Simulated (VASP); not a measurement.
Set up this calculation in VASP 6.6.1, as the native input.

```yaml
Task: single point
Functional: PBEsol
Potentials_or_basis: VASP PAW PBE potentials, release 64 (Sc_sv, Al)
Cutoff: 520 eV
k_mesh: 16 × 16 × 12
Occupations: gaussian, width 0.15 eV
Spin: no spin polarisation
Dipole_correction: no
Further_INCAR_settings: ALGO = Fast; EDIFF = 1e-06; NBANDS = 22
```

The structure of ScAl lies in POSCAR:

```
ScAl
1.0
    1.6453573193     -5.8391526724      0.0000000000
    1.6453573193      5.8391526724      0.0000000000
    0.0000000000      0.0000000000      4.3368114847
Sc Al
2 2
Direct
    0.8372590791      0.1627409209      0.2500000000
    0.1627409209      0.8372590791      0.7500000000
    0.5696044066      0.4303955934      0.2500000000
    0.4303955934      0.5696044066      0.7500000000
```

This cell differs from its parent crystal: strain +0.0600 x Voigt [0, 1, 0, 0, 0, 0].

The input as run:

INCAR

```
SYSTEM = ScAl
  PREC = Accurate
  ENCUT = 520
  EDIFF = 1E-6
  ISMEAR = 0
  SIGMA = 0.15
  LREAL = .False.
  LASPH = .True.
  NELM = 80
  ALGO = Fast
  ISIF = 2
  LWAVE = .False.
  LCHARG = .False.
  GGA = PS
  NBANDS = 22
```

KPOINTS

```
regular mesh
0
Gamma
  16 16 12
  0 0 0
```

Potentials or basis: VASP PAW PBE potentials, release 64 (Sc_sv, Al).

The run is started by

```console
$ cat potpaw_PBE.64/Sc_sv/POTCAR potpaw_PBE.64/Al/POTCAR > POTCAR
$ mpirun -np 1 vasp_std > vasp.out
```

Results of the run:

* Pressure: -4.0 GPa
* Largest force: 0.119 eV/Å
* Band gap on the k mesh: zero (bands 14 and 15 overlap by 1.41 eV)

Caveat: the cell differs from its parent crystal (strain +0.0600 x Voigt [0, 1, 0, 0, 0, 0]); the stress differs along the axes, from -8 to -2 GPa; the PAW data sets were made with another functional, which shifts forces and pressure a little.

Wall time 58 min on 1 thread of Intel(R) Xeon(R) 6975P-C (Granite Rapids) (shared host), peak memory 0.9 GiB.
